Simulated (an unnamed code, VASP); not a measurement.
## SrMg2O3 in VASP and in the unnamed code

```xyz
6
Lattice="-1.6977 1.6977 6.9017 1.6977 -1.6977 6.9017 1.6977 1.6977 -6.9017" Properties=species:S:1:pos:R:3 pbc="T T T"
Mg    0.0000    0.0000   11.3892
Mg    0.0000    0.0000    2.4142
O     0.0000    0.0000    9.3658
O     0.0000    0.0000    0.0000
O     0.0000    0.0000    4.4376
Sr    0.0000    0.0000    6.9017
```

Alike in both runs: task single point; functional PBE; k mesh 8 × 8 × 8; no spin polarisation.

|  | VASP | unnamed code |
| --- | --- | --- |
| version | VASP 6.6.1 | unnamed code |
| potentials or method | VASP PAW PBE potentials, release 64 (Mg, O, Sr_sv) | plane waves, PAW |
| plane-wave cutoff (eV) | 520 | 420 |
| occupations | gaussian, width 0.01 eV | fixed |
| valence electrons in the cell | 32 | 48 |

|  | VASP | unnamed code | unnamed code less VASP |
| --- | --- | --- | --- |
| gap on the k mesh at the Fermi level (eV) | 2.22 | 2.24 | +0.021 |
| pressure (GPa) | -3.0 | -3.1 | -0.18 |
| rms of the force components (eV/Å) | 0.050 | 0.043 | -0.0074 |

VASP's potentials hold 32 valence electrons a cell and the unnamed code's 48, so a difference there can come from the potentials and not from the codes.

Time and hardware:

|  | VASP | unnamed code |
| --- | --- | --- |
| wall time | not given | 3.8 s |
| run on | 1 core | 2 threads |
| processor | Intel Xeon Platinum 8488C (Sapphire Rapids) | Arm Neoverse V1 |
| launch command | `mpirun -np 1 vasp_std > vasp.out` | `dft run input.yaml --threads 2 --pin off --max-ram 3686MiB --backend cpu --events-out ev --progress --plain --runs-dir out` |

Each time is that of a single run on a shared host, so it is rough. A run may also have computed things that aren't shown. The unnamed code was a development build.
